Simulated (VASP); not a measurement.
**Nb2C: single point with PBE**

Crystal: Nb2C.

```
Nb C
1.0
     3.29273    0.00000    0.00000
     0.00000    3.29273    0.00000
     0.00000    0.00000    5.03121
Nb C
2 1
Direct
  0.50000 0.50000 0.50000
  0.50000 0.50000 0.00000
  0.00000 0.00000 0.50000
```

| Quantity | Value |
| --- | --- |
| Program | VASP 6.6.1 |
| Task | single point |
| Functional | PBE |
| Potentials or basis | VASP PAW PBE potentials, release 64 (Nb_sv, C) |
| Cutoff | 520 eV |
| k mesh | 6 × 6 × 4 |
| Occupations | gaussian, width 0.1 eV |
| Spin | no spin polarisation |
| Dipole correction | no |
| Further INCAR settings | ALGO = Normal; EDIFF = 1e-06; NBANDS = 22 |

```
Pressure               : -15.9 GPa
Band gap on the k mesh : zero (band 15 reaches 8.58 eV, above the bottom of band 16 at 7.22 eV)
```

Stress tensor (GPa, compression positive):
```
-26.43   0.00   0.00
  0.00 -26.43   0.00
  0.00   0.00   5.29
```

Levels at points of the mesh, in eV from the Fermi level:
| k point | band 12 | band 13 | band 14 | band 15 | band 16 | band 17 | band 18 | band 19 |
| --- | --- | --- | --- | --- | --- | --- | --- | --- |
| (0.00, 0.00, 0.00) | -2.16 | -2.07 | -0.89 | -0.89 | -0.29 | 0.05 | 0.05 | 1.68 |
| (0.50, 0.00, 0.00) | -3.28 | -3.02 | -0.82 | -0.59 | 1.32 | 1.84 | 1.91 | 3.16 |
| (0.50, 0.50, 0.00) | -2.78 | -1.98 | -1.98 | -1.15 | -0.41 | 3.16 | 3.94 | 3.94 |
| (0.00, 0.00, 0.50) | -1.21 | -0.33 | -0.23 | -0.23 | 0.17 | 1.14 | 1.14 | 1.64 |
| (0.50, 0.00, 0.50) | -3.22 | -1.42 | -0.53 | 0.76 | 0.83 | 1.14 | 1.41 | 1.48 |
| (0.50, 0.50, 0.50) | -2.45 | -1.00 | -1.00 | 0.77 | 0.77 | 1.18 | 1.23 | 1.37 |

Wall time 14 s on 1 thread of Intel(R) Xeon(R) 6975P-C (Granite Rapids), on a shared host, peak memory 0.17 GiB.
